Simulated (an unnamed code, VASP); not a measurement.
## CoO in VASP and in the unnamed code

Contents of INCAR:

```
PREC = Accurate
ENCUT = 1340
EDIFF = 1E-6
ISMEAR = -1
SIGMA = 0.05
LREAL = F
LASPH = T
NELM = 200
ALGO = Normal
ISIF = 2
LWAVE = F
LCHARG = F
ISPIN = 2
MAGMOM = 2 0
LORBIT = 11
LMAXMIX = 4
GGA = PS
IVDW = 13
NBANDS = 22
GGA_COMPAT = F
```

Contents of KPOINTS:

```
regular mesh
0
Gamma
  11 11 11
```

File POSCAR:

```
CoO
1.0
    0.0000000000      2.1171941998      2.1171941998
    2.1171941998      0.0000000000      2.1171941998
    2.1171941998      2.1171941998      0.0000000000
Co O
1 1
Direct
    0.0000000000      0.0000000000      0.0000000000
    0.5000000000      0.5000000000      0.5000000000
```

The input input.yaml:

```yaml
crystal:
  lattice:
    - [0.0, 2.1171941998, 2.1171941998]
    - [2.1171941998, 0.0, 2.1171941998]
    - [2.1171941998, 2.1171941998, 0.0]
  atoms:
    - { symbol: Co, position: [0.0, 0.0, 0.0], spin: 2.0 }
    - { symbol: O, position: [0.5, 0.5, 0.5] }
hamiltonian:
  xc: pbesol
  pseudopotentials: { kind: paw }
  dispersion: d4
magnetization:
  spin_polarized: true
kpoints:
  mp_grid: { grid: [11, 11, 11] }
scf:
  occupations: { method: fermi_dirac, width: 0.05 }
output:
  forces: true
  stress: true
  eigenvalues: true
  write_density: true
  write_potential: true
  elf: true
  volumetric_format: npy
```

Alike in both runs: task single point; functional PBEsol; dispersion D4; k mesh 11 × 11 × 11; occupations fermi-dirac, width 0.05 eV; collinear spin.

|  | VASP | unnamed code |
| --- | --- | --- |
| version | VASP 6.6.1 | unnamed code |
| potentials or method | VASP PAW PBE potentials, release 64 (Co_sv, O_h) | unnamed-code PAW |
| plane-wave cutoff (eV) | 1340 | 420 |
| valence electrons in the cell | 23 | 23 |

```tsv
	VASP	unnamed code	unnamed code less VASP
gap on the k mesh at the Fermi level (eV)	none	none	-
pressure (GPa)	-10.3	-9.6	+0.71
net moment per atom (μB)	1.46	1.46	+0.003
size of the moment on the site where the two differ most (μB)	0.24	0.33	+0.093
```

VASP's potentials were made for PBE, not for PBEsol. Site moments also hang on the region over which each program counts them. A gap of «none» marks a metal or a gap that the smearing closes.

Run times:

|  | VASP | unnamed code |
| --- | --- | --- |
| wall time | not given | 2.7 s |
| run on | 1 core | 2 threads |
| processor | Intel Xeon Platinum 8375C (Ice Lake) | Intel Xeon Platinum 8488C (Sapphire Rapids) |
| launch command | `mpirun -np 1 vasp_std > vasp.out` | `dft run input.yaml --threads 2 --pin off --max-ram 5120MiB --backend cpu --events-out ev --progress --plain --runs-dir out` |

Each run was timed once on a shared host, so it is rough. A time includes anything else that the run computed. The unnamed code was a development build.
